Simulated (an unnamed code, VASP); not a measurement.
## One calculation of Hg, two programs

The input POSCAR:

```
Hg
1.0
    1.7290008993      0.9982391346      2.2280000000
   -1.7290008993      0.9982391346      2.2280000000
    0.0000000000     -1.9964782693      2.2280000000
Hg
1
Direct
    1.0000000000      0.0000000000      0.0000000000
```

The input INCAR.step1:

```
SYSTEM = Hg
ALGO = Normal ; EDIFF = 1E-4
ENCUT = 600 ; GGA = PE
ISMEAR = -1 ; LASPH = .TRUE.
LCHARG = .FALSE. ; LREAL = .FALSE.
LWAVE = .TRUE. ; NELM = 60
PREC = Accurate ; SIGMA = 0.1
```

File INCAR.step2:

```
SYSTEM = Hg
ALGO = Normal ; EDIFF = 1E-7
EDIFFG = -0.01 ; ENCUT = 600
IBRION = 2 ; ISIF = 3
ISMEAR = -1 ; ISTART = 1
LASPH = .TRUE. ; LCHARG = .FALSE.
LMIXTAU = .TRUE. ; LREAL = .FALSE.
LWAVE = .FALSE. ; METAGGA = R2SCAN
NELM = 60 ; NSW = 80
PREC = Accurate ; SIGMA = 0.1
```

The input KPOINTS:

```
k-points
0
G
  11 11 11
  0 0 0
```

Input for the unnamed code:

```yaml
crystal:
  lattice:
    - [1.7290008993, 0.9982391346, 2.228]
    - [-1.7290008993, 0.9982391346, 2.228]
    - [0.0, -1.9964782693, 2.228]
  atoms:
    - { symbol: Hg, position: [1.0, 0.0, 0.0] }
hamiltonian:
  xc: r2scan
  pseudopotentials:
    kind: paw
    paw:
      Hg: "pseudopotentials/Hg.paw"
basis:
  ecutwfc: 500
  fft_grid_basis: typed
kpoints:
  mp_grid: { grid: [11, 11, 11], shift: [0, 0, 0] }
magnetization:
  spin_polarized: false
scf:
  occupations: { method: fermi_dirac, width: 0.1 }
relax:
  max_steps: 60
  f_tol: 0.01
  cell: {}
```

Alike in both runs: task relaxation of cell and atoms; functional r2SCAN; k mesh 11 × 11 × 11; occupations fermi-dirac, width 0.1 eV; no spin polarisation.

```csv
,VASP,unnamed code
version,VASP 6.6.1,unnamed code
potentials or method,"VASP PAW PBE potentials, release 64 (Hg), cutoff 600 eV","plane waves (500 eV) with PAW, scalar-relativistic"
valence electrons in the cell,12,20
```

|  | VASP | unnamed code | unnamed code less VASP |
| --- | --- | --- | --- |
| relaxed volume (Å³/atom) | 26.72 | 26.32 | -0.398 |
| relaxed length of the cell vector where the two differ most in proportion (Å) | 3.075 | 3.057 | -0.0183 |

VASP's potentials were made for PBE, not for r2SCAN. VASP's potentials hold 12 valence electrons a cell and the unnamed code's 20, so a difference there can come from the potentials and not from the codes.

Spin-orbit coupling is off throughout. Noted on VASP's run: the volume moved by over 15 %.
